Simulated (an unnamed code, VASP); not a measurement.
# MoS2 in VASP and in the unnamed code

Contents of INCAR:

```
PREC = Accurate ; ENCUT = 520
EDIFF = 1E-6 ; ISMEAR = 0
SIGMA = 0.15 ; LREAL = False
LASPH = True ; NELM = 100
ALGO = Normal ; ISIF = 2
LWAVE = False ; LCHARG = False
GGA = PS ; IVDW = 12
NBANDS = 20
```

KPOINTS

```
Automatic mesh
0
Gamma
  15 15 15
```

Contents of POSCAR:

```
MoS2
1.0
    1.5399048573      0.8579472270      5.7970502989
   -1.5399048573      0.8579472270      5.7970502989
    0.0000000000     -1.7158944539      5.7970502989
Mo S
1 2
Direct
    0.0000000000      0.0000000000      0.0000000000
    0.7469489439      0.7469489439      0.7837854171
    0.2530510561      0.2530510561      0.2162145829
```

Input for the unnamed code:

```yaml
crystal:
  lattice:
    - [1.5399048573, 0.857947227, 5.7970502989]
    - [-1.5399048573, 0.857947227, 5.7970502989]
    - [0.0, -1.7158944539, 5.7970502989]
  atoms:
    - { symbol: Mo, position: [0.0, 0.0, 0.0] }
    - { symbol: S, position: [0.7469489439, 0.7469489439, 0.7837854171] }
    - { symbol: S, position: [0.2530510561, 0.2530510561, 0.2162145829] }
basis:
  ecutwfc: 420
kpoints:
  mp_grid: { grid: [15, 15, 15] }
hamiltonian:
  xc: pbesol
  pseudopotentials: { kind: paw, paw: { folder: soft_1 } }
  dispersion: d3bj
scf:
  occupations: { method: gaussian, width: 0.15 }
output:
  forces: true
  stress: true
  eigenvalues: true
```

Change from the starting cell: mode 7 frozen in at -0.066 Å, normal strain along y -0.0350.

Alike in both runs: task single point; functional PBEsol; dispersion D3(BJ); k mesh 15 × 15 × 15; occupations gaussian, width 0.15 eV; no spin polarisation.

|  | VASP | unnamed code |
| --- | --- | --- |
| version | VASP 6.6.1 | unnamed code |
| potentials or method | VASP PAW PBE potentials, release 64 (Mo_sv, S) | scalar-relativistic, plane waves, PAW |
| plane-wave cutoff (eV) | 520 | 420 |
| valence electrons in the cell | 26 | 26 |

|  | VASP | unnamed code | unnamed code less VASP |
| --- | --- | --- | --- |
| gap on the k mesh at the Fermi level (eV) | none | none | - |
| pressure (GPa) | 6.4 | 6.3 | -0.03 |
| traceless stress, the component that is largest in VASP (GPa) | 3.68 | 3.69 | +0.005 |
| rms of the force components (eV/Å) | 0.270 | 0.272 | +0.0022 |

VASP's potentials were made for PBE, not for PBEsol, and the unnamed code warns of the same on its side. Atom by atom the forces differ by 0.003 eV/Å (rms over components). A gap of «none» marks a metal or a gap that the smearing closes.

Time and hardware:

|  | VASP | unnamed code |
| --- | --- | --- |
| wall time | not given | 36 s |
| run on | 1 core | 2 threads |
| processor | AMD EPYC 7R13 (Zen 3) | Arm Neoverse N1 |
| launch command | `mpirun -np 1 vasp_std > vasp.out` | `dft run input.yaml --threads 2 --pin off --max-ram 4096MiB --backend cpu --events-out ev --progress --plain --runs-dir out` |

Each time is that of a single run on a shared host, so it is rough. A run may also have computed things that aren't shown. The unnamed code was a development build.
